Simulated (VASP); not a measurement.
# LiRuSe2 (P-6m2) in VASP: a series of runs, part 2 of 2

VASP 6.6.1.

**3. Single point, PBE, collinear spin, ferromagnetic start**

This run uses another cell than the first one, of 18.78 Å³/atom.

INCAR

```
SYSTEM = LiRuSe2
PREC = Accurate ; ENCUT = 750
EDIFF = 1E-6 ; ISMEAR = 0
SIGMA = 0.1 ; LREAL = .FALSE.
LASPH = .TRUE. ; NELM = 200
ALGO = Normal ; ISIF = 2
LWAVE = .FALSE. ; LCHARG = .FALSE.
ISPIN = 2 ; MAGMOM = 0 1 0 0
LORBIT = 11 ; LMAXMIX = 4
GGA = PE ; NBANDS = 26
GGA_COMPAT = .FALSE.
```

KPOINTS

```
Automatic mesh
0
G
  6 6 4
  0 0 0
```

POSCAR

```
LiRuSe2
1.0
    3.5707900994     -0.0000000032      0.0000000000
   -1.7853950470      3.0923949393      0.0000000000
    0.0000000000      0.0000000000      6.8019500105
Li Ru Se
1 1 2
Direct
    0.3333333333      0.6666666667      0.5000000000
    0.0000000000      0.0000000000      0.0000000000
    0.6666666667      0.3333333333      0.2207361640
    0.6666666667      0.3333333333      0.7792638360
```

Potentials or basis: VASP PAW PBE potentials, release 64 (Li_sv, Ru_pv, Se).

Launch:

```console
> cat potpaw_PBE.64/Li_sv/POTCAR potpaw_PBE.64/Ru_pv/POTCAR potpaw_PBE.64/Se/POTCAR > POTCAR
> mpirun -np 1 vasp_std > vasp.out
```

OUTCAR:

```text
SYSTEM = LiRuSe2
   PREC = Accurate
   ENCUT = 750
   EDIFF = 1E-6
   ISMEAR = 0
   LREAL = .FALSE.
   LASPH = .TRUE.
   NELM = 200
   ISIF = 2
   ISPIN = 2
   LORBIT = 11
   GGA = PE

 ion  position               nearest neighbor table
   1  0.333  0.667  0.500-
   2  0.000  0.000  0.000-   3 2.55   4 2.55   3 2.55   4 2.55   3 2.55   4 2.55
   3  0.667  0.333  0.221-   2 2.55   2 2.55   2 2.55
   4  0.667  0.333  0.779-   2 2.55   2 2.55   2 2.55

  LATTYP: Found a hexagonal cell.
 ALAT       =     3.5707900994
 C/A-ratio  =     1.9048865436

  Lattice vectors:

 A1 = (   3.5707900994,  -0.0000000032,   0.0000000000)
 A2 = (  -1.7853950470,   3.0923949393,   0.0000000000)
 A3 = (   0.0000000000,   0.0000000000,   6.8019500105)

Analysis of symmetry for initial positions (statically):
=====================================================================
 Subroutine PRICEL returns:
 Original cell was already a primitive cell.

 Routine SETGRP: Setting up the symmetry group for a
 hexagonal supercell.

 Subroutine GETGRP returns: Found 12 space group operations
 (whereof 12 operations were pure point group operations)
 out of a pool of 24 trial point group operations.

The static configuration has the point symmetry D_3h.

Analysis of symmetry for dynamics (positions and initial velocities):
=====================================================================
 Subroutine PRICEL returns:
 Original cell was already a primitive cell.

 Routine SETGRP: Setting up the symmetry group for a
 hexagonal supercell.

 Subroutine GETGRP returns: Found 12 space group operations
 (whereof 12 operations were pure point group operations)
 out of a pool of 24 trial point group operations.

The dynamic configuration has the point symmetry D_3h.

Analysis of structural, dynamic, and magnetic symmetry:
=====================================================================
 Subroutine PRICEL returns:
 Original cell was already a primitive cell.
[... 156 lines left out ...]

 E-fermi :   5.7639     XC(G=0): -10.0834

 val. band max:        5.7286064033   @ k =   0.1667   0.0000   0.2500
 cond. band min:       5.7755290050   @ k =   0.1667   0.0000   0.0000
 fundamental gap:      0.0469226016
 Fermi energy:         5.7638947089

 spin component 1

 k-point     1 :       0.0000    0.0000    0.0000
  band No.  band energies     occupation
      1     -41.4854      1.00000
      2     -37.1045      1.00000
      3     -36.8681      1.00000
      4     -36.8681      1.00000
      5      -9.2852      1.00000
      6      -7.9814      1.00000
[... 598 lines left out ...]
     25      15.5908      0.00000
     26      15.7513      0.00000
 Fermi energy:         5.7638947089

 spin component 2

 k-point     1 :       0.0000    0.0000    0.0000
  band No.  band energies     occupation
      1     -41.4837      1.00000
      2     -37.0759      1.00000
      3     -36.8188      1.00000
      4     -36.8188      1.00000
      5      -9.2809      1.00000
      6      -7.9770      1.00000
[... 598 lines left out ...]
     25      15.5976      0.00000
     26      15.7608      0.00000

------------------------ aborting loop because EDIFF is reached ----------------------------------------

  FORCE on cell =-STRESS in cart. coord.  units (eV):
  Direction    XX          YY          ZZ          XY          YZ          ZX
  --------------------------------------------------------------------------------------
  -------------------------------------------------------------------------------------
  Total        0.0143718      0.0143718      0.0340967     -0.0000000      0.0000000     -0.0000000
  in kB        0.3065687      0.3065687      0.7273276     -0.0000000      0.0000000     -0.0000000
  external PRESSURE =       0.4468217 kB  Pullay stress =       0.0000000 kB

 VOLUME and BASIS-vectors are now :
 -----------------------------------------------------------------------------
  energy-cutoff  :      750.00
  volume of cell :       75.11
      direct lattice vectors                 reciprocal lattice vectors
     3.570790099 -0.000000003  0.000000000     0.280050065  0.161686980  0.000000000
    -1.785395047  3.092394939  0.000000000     0.000000000  0.323373961  0.000000000
     0.000000000  0.000000000  6.801950010     0.000000000  0.000000000  0.147016664

 POSITION                                       TOTAL-FORCE (eV/Angst)
 -----------------------------------------------------------------------------------
      0.00000      2.06160      3.40098         0.000000      0.000000      0.000000
      0.00000      0.00000      0.00000         0.000000     -0.000000      0.000000
      1.78540      1.03080      1.50144        -0.000000     -0.000000      0.011600
      1.78540      1.03080      5.30051        -0.000000     -0.000000     -0.011600
 -----------------------------------------------------------------------------------
    total drift:                                0.000000     -0.000000     -0.000000

  FREE ENERGIE OF THE ION-ELECTRON SYSTEM (eV)
  ---------------------------------------------------
  free  energy   TOTEN  =       -19.2459003228 eV

  energy  without entropy=      -19.2235745870  energy(sigma->0) =      -19.23473745

 total charge

# of ion       s       p       d       tot
------------------------------------------
    1        2.016   0.033   0.000   2.050
    2        0.279   6.193   6.074  12.546
    3        1.464   2.305   0.059   3.828
    4        1.464   2.305   0.059   3.828
--------------------------------------------------
tot          5.222  10.837   6.192  22.251

 magnetization (x)

# of ion       s       p       d       tot
------------------------------------------
    1        0.000   0.000   0.000   0.001
    2        0.001   0.001   0.054   0.055
    3        0.001   0.002   0.000   0.003
    4        0.001   0.002   0.000   0.003
--------------------------------------------------
tot          0.002   0.004   0.055   0.061
```

OSZICAR:

```text
N       E                     dE             d eps       ncg     rms          rms(c)
DAV:   1     0.264567244766E+03    0.26457E+03   -0.17276E+04  2192   0.141E+03
DAV:   2    -0.435274584022E+01   -0.26892E+03   -0.25607E+03  2430   0.330E+02
DAV:   3    -0.190028221899E+02   -0.14650E+02   -0.14377E+02  3420   0.680E+01
[... 12 lines left out ...]
DAV:  16    -0.192458892872E+02   -0.18232E-04   -0.72270E-05  2396   0.396E-02    0.807E-03
DAV:  17    -0.192458956619E+02   -0.63747E-05   -0.32721E-05  2786   0.253E-02    0.549E-03
DAV:  18    -0.192458980275E+02   -0.23656E-05   -0.91313E-06  2578   0.136E-02    0.314E-03
DAV:  19    -0.192458998654E+02   -0.18379E-05   -0.15723E-05  2508   0.185E-02    0.195E-03
DAV:  20    -0.192459003228E+02   -0.45737E-06   -0.31883E-06  2112   0.802E-03
   1 F= -.19245900E+02 E0= -.19234737E+02  d E =-.223257E-01  mag=     0.0679
```

It took 1.7 min on 1 thread of Intel Xeon 6975P-C (Granite Rapids), shared host; peak memory 0.36 GiB.

What came out:

```
Free energy                                           : -19.2459 eV
Pressure                                              : 0.0 GPa
Largest force                                         : 0.012 eV/Å
Net moment                                            : 0.07 μB per cell
Site moments                                          : Li +0.00; Ru +0.06; Se +0.00 μB
Valence electrons inside the program's atomic spheres : Li 2.05; Ru 12.55; Se 3.83
```

Forces on the atoms (eV/Å):
```
Li   0.000  0.000  0.000
Ru   0.000  0.000  0.000
Se   0.000  0.000  0.012
Se   0.000  0.000 -0.012
```

Levels at points of the mesh, in eV from the Fermi level:
Spin up:
| k point | band 10 | band 11 | band 12 | band 13 | band 14 | band 15 | band 16 | band 17 | band 18 | band 19 |
| --- | --- | --- | --- | --- | --- | --- | --- | --- | --- | --- |
| (0.00, 0.00, 0.00) | -3.01 | -3.01 | -1.67 | -1.58 | 0.82 | 0.82 | 1.05 | 1.05 | 2.68 | 5.30 |
| (0.50, 0.00, 0.00) | -4.13 | -2.83 | -2.30 | -2.03 | -0.56 | -0.45 | 1.80 | 1.81 | 1.94 | 3.95 |
| (0.00, 0.00, 0.50) | -3.59 | -3.04 | -3.04 | -1.08 | 0.62 | 0.62 | 1.25 | 1.25 | 3.61 | 4.72 |
| (0.50, 0.00, 0.50) | -4.19 | -3.36 | -2.68 | -1.75 | -0.49 | -0.38 | 0.41 | 1.35 | 3.52 | 4.32 |
Spin down:
| k point | band 11 | band 12 | band 13 | band 14 | band 15 | band 16 | band 17 | band 18 |
| --- | --- | --- | --- | --- | --- | --- | --- | --- |
| (0.00, 0.00, 0.00) | -2.99 | -1.65 | -1.58 | 0.83 | 0.83 | 1.08 | 1.08 | 2.70 |
| (0.50, 0.00, 0.00) | -2.82 | -2.29 | -2.00 | -0.52 | -0.41 | 1.81 | 1.83 | 1.95 |
| (0.00, 0.00, 0.50) | -3.02 | -3.02 | -1.06 | 0.64 | 0.64 | 1.27 | 1.27 | 3.62 |
| (0.50, 0.00, 0.50) | -3.35 | -2.67 | -1.72 | -0.45 | -0.34 | 0.43 | 1.37 | 3.54 |

**4. Single point, PBE**

This run uses another cell than the first one, of 18.83 Å³/atom.

INCAR

```
PREC = Accurate ; ENCUT = 750
EDIFF = 1E-6 ; ISMEAR = 0
SIGMA = 0.1 ; LREAL = False
LASPH = True ; NELM = 120
ALGO = Normal ; ISIF = 2
LWAVE = False ; LCHARG = False
GGA = PE ; NBANDS = 22
GGA_COMPAT = False
```

KPOINTS

```
Automatic mesh
0
Gamma
  18 18 8
```

POSCAR

```
LiRuSe2
1.0
    3.5588762912      0.0000000000      0.0000000000
   -1.7794381456      3.0820772771      0.0000000000
    0.0000000000      0.0000000000      6.8670010538
Li Ru Se
1 1 2
Direct
    0.3333333333      0.6666666667      0.5000000000
    0.0000000000      0.0000000000      0.0000000000
    0.6666666667      0.3333333333      0.2193066663
    0.6666666667      0.3333333333      0.7806933337
```

Launch:

```console
> cat potpaw_PBE.64/Li_sv/POTCAR potpaw_PBE.64/Ru_pv/POTCAR potpaw_PBE.64/Se/POTCAR > POTCAR
> mpirun -np 1 vasp_std > vasp.out
```

Wall time 4 min (1 thread of Intel Xeon 6975P-C (Granite Rapids), shared host); peak memory 0.64 GiB.

Results (log left out):

```
Free energy            : -19.2591 eV
Pressure               : 0.1 GPa
Largest force          : 0.014 eV/Å
Band gap on the k mesh : zero (an odd number of electrons rules out a gap without spin polarisation)
```

Forces on the atoms (eV/Å):
```
Li   0.000  0.000  0.000
Ru   0.000  0.000  0.000
Se   0.000  0.000  0.014
Se   0.000  0.000 -0.014
```

Levels at points of the mesh, in eV from the Fermi level:
```csv
k point,band 11,band 12,band 13,band 14,band 15,band 16,band 17,band 18,band 19,band 20
"(0.00, 0.00, 0.00)",-3.05,-1.76,-1.73,0.78,0.78,1.03,1.03,2.59,5.17,5.45
"(0.50, 0.00, 0.00)",-2.86,-2.42,-2.08,-0.59,-0.47,1.73,1.77,1.85,3.86,5.09
"(0.00, 0.00, 0.50)",-3.08,-3.08,-1.15,0.60,0.60,1.20,1.20,3.60,4.64,6.85
"(0.50, 0.00, 0.50)",-3.42,-2.72,-1.81,-0.52,-0.40,0.37,1.34,3.43,4.20,5.00
```

Caveat: an odd number of electrons without spin polarisation forces a metal; a magnetic or distorted state may lie lower.

**5. Relaxation of cell and atoms, PBE, collinear spin, ferromagnetic start**

INCAR

```
PREC = Accurate
ENCUT = 750
EDIFF = 1E-7
ISMEAR = 0
SIGMA = 0.1
LREAL = F
LASPH = T
NELM = 200
ALGO = Normal
ISIF = 3
LWAVE = F
LCHARG = F
ISPIN = 2
MAGMOM = 0 1 0 0
LORBIT = 11
LMAXMIX = 4
GGA = PE
IBRION = 2
NSW = 90
EDIFFG = -0.04
GGA_COMPAT = F
NELMIN = 4
```

KPOINTS

```
Automatic mesh
0
Gamma
  6 6 4
```

POSCAR

```
LiRuSe2
1.0
    3.2484872900      0.0000000000      0.0000000000
   -1.6242436400      2.8132725200      0.0000000000
    0.0000000000      0.0000000000      5.8287937600
Li Ru Se
1 1 2
Direct
    0.3333333300      0.6666666700      0.5000000000
    0.0000000000      0.0000000000      0.0000000000
    0.6666666700      0.3333333300      0.2645520800
    0.6666666700      0.3333333300      0.7354479200
```

Launch:

```console
> cat potpaw_PBE.64/Li_sv/POTCAR potpaw_PBE.64/Ru_pv/POTCAR potpaw_PBE.64/Se/POTCAR > POTCAR
> mpirun -np 1 vasp_std > vasp.out
```

Wall time 7.8 min (1 thread of Intel Xeon 6975P-C (Granite Rapids), shared host); peak memory 0.3 GiB.

It converged, with:

```yaml
Free_energy: -19.2360 eV
Relaxed_volume: 18.76 Å³/atom
Relaxed_cell: a = 3.571 Å, b = 3.571 Å, c = 6.794 Å, α = 90.00°, β = 90.00°, γ = 120.00°
Space_group_after_relaxing_to_0.1_Å: P-6m2 (No. 187)
Energy_gained_by_relaxing: 575.3 meV/atom
Ionic_steps: 10
Pressure_after_relaxing: 0.1 GPa
Largest_force_after_relaxing: 0.029 eV/Å
Net_moment: 0.00 μB per cell
Valence_electrons_inside_the_program's_atomic_spheres: Li 2.05; Ru 12.55; Se 3.83
```

Forces in eV/Å, atoms in the order of the input:
```
Li   0.000  0.000  0.000
Ru   0.000  0.000  0.000
Se   0.000  0.000  0.029
Se   0.000  0.000 -0.029
```

Stress tensor (GPa, compression positive):
```
0.08 0.00 0.00
0.00 0.08 0.00
0.00 0.00 0.23
```

The path:
| step | energy change (eV) | largest force (eV/Å) | pressure (GPa) | volume (Å³) |
| --- | --- | --- | --- | --- |
| 1 | 0.0000 | 0.9017 | 43.05 | 53.27 |
| 2 | -1.1346 | 2.2617 | -11.52 | 85.84 |
| 3 | -1.8010 | 2.0500 | -0.93 | 70.08 |
| 4 | -2.1095 | 1.2606 | -0.29 | 71.23 |
| 5 | -2.2668 | 0.0563 | 1.55 | 72.67 |
| 6 | -2.2675 | 0.0424 | 1.72 | 72.77 |
| 7 | -2.2872 | 0.1306 | -0.97 | 75.41 |
| 8 | -2.2872 | 0.1219 | -0.85 | 75.28 |
| 9 | -2.2984 | 0.0393 | -0.32 | 75.15 |
| 10 | -2.3011 | 0.0289 | 0.13 | 75.03 |

Final structure:
```
Li Ru Se
1.0
     3.57112    0.00000    0.00000
    -1.78556    3.09268    0.00000
     0.00000    0.00000    6.79365
Li Ru Se
1 1 2
Direct
  0.33333 0.66667 0.50000
  0.00000 0.00000 0.00000
  0.66667 0.33333 0.22069
  0.66667 0.33333 0.77931
```

Levels at points of the mesh, in eV from the Fermi level:
Spin up:
```csv
k point,band 10,band 11,band 12,band 13,band 14,band 15,band 16,band 17,band 18,band 19
"(0.00, 0.00, 0.00)",-3.00,-3.00,-1.66,-1.57,0.83,0.83,1.07,1.07,2.70,5.47
"(0.50, 0.00, 0.00)",-4.12,-2.83,-2.29,-2.02,-0.54,-0.44,1.81,1.83,1.95,3.97
"(0.00, 0.00, 0.50)",-3.58,-3.04,-3.04,-1.06,0.63,0.63,1.26,1.26,3.61,4.73
"(0.50, 0.00, 0.50)",-4.19,-3.35,-2.69,-1.74,-0.47,-0.36,0.42,1.37,3.54,4.34
```
Spin down:
| k point | band 11 | band 12 | band 13 | band 14 | band 15 | band 16 | band 17 | band 18 |
| --- | --- | --- | --- | --- | --- | --- | --- | --- |
| (0.00, 0.00, 0.00) | -3.00 | -1.66 | -1.57 | 0.83 | 0.83 | 1.07 | 1.07 | 2.70 |
| (0.50, 0.00, 0.00) | -2.83 | -2.29 | -2.02 | -0.54 | -0.44 | 1.81 | 1.83 | 1.95 |
| (0.00, 0.00, 0.50) | -3.04 | -3.04 | -1.06 | 0.63 | 0.63 | 1.26 | 1.26 | 3.61 |
| (0.50, 0.00, 0.50) | -3.35 | -2.69 | -1.74 | -0.47 | -0.36 | 0.42 | 1.37 | 3.54 |

Caveat: the k points lie up to 0.34 Å⁻¹ apart in the final cell; the volume moved by over 15 % at a fixed basis, so the end points are rough.

**6. Summary**

| task | spin | cell | k mesh | gap on the mesh (eV) | pressure (GPa) | moment (μB) | largest force (eV/Å) |
| --- | --- | --- | --- | --- | --- | --- | --- |
| single point | collinear, ferromagnetic start | a = 3.248, b = 3.248, c = 5.829 Å, angles 90.0, 90.0, 120.0°, 4 atoms, atomic positions A | 6 × 6 × 4 | none | 43.0 | 0.00 | 0.90 |
| single point | collinear, ferromagnetic start | a = 3.571, b = 3.571, c = 6.802 Å, angles 90.0, 90.0, 120.0°, 4 atoms, atomic positions B | 6 × 6 × 4 | none | 0.0 | 0.07 | 0.01 |
| single point | off | a = 3.559, b = 3.559, c = 6.867 Å, angles 90.0, 90.0, 120.0°, 4 atoms, atomic positions C | 18 × 18 × 8 | none | 0.1 | - | 0.01 |
| relaxation of cell and atoms | collinear, ferromagnetic start | relaxed from a = 3.248, b = 3.248, c = 5.829 Å, angles 90.0, 90.0, 120.0°, 4 atoms, atomic positions A | 6 × 6 × 4 | none | 0.1 | 0.00 | 0.03 |

Alike in all rows: level PBE; potentials or basis VASP PAW PBE potentials, release 64 (Li_sv, Ru_pv, Se); cutoff (eV) 750; smearing gaussian 0.1 eV.

Caveats: some runs use coarse meshes; an odd number of electrons without spin polarisation forces a metal (at least some runs); a magnetic or distorted state may lie lower (at least some runs); the volume moved by over 15 % at a fixed basis, so the end points are rough (at least some runs).

Total energies depend on the potentials used, so only differences within one code and one set of settings carry meaning.

The gap in the log of VASP goes by the Fermi energy; the results here count the filled bands.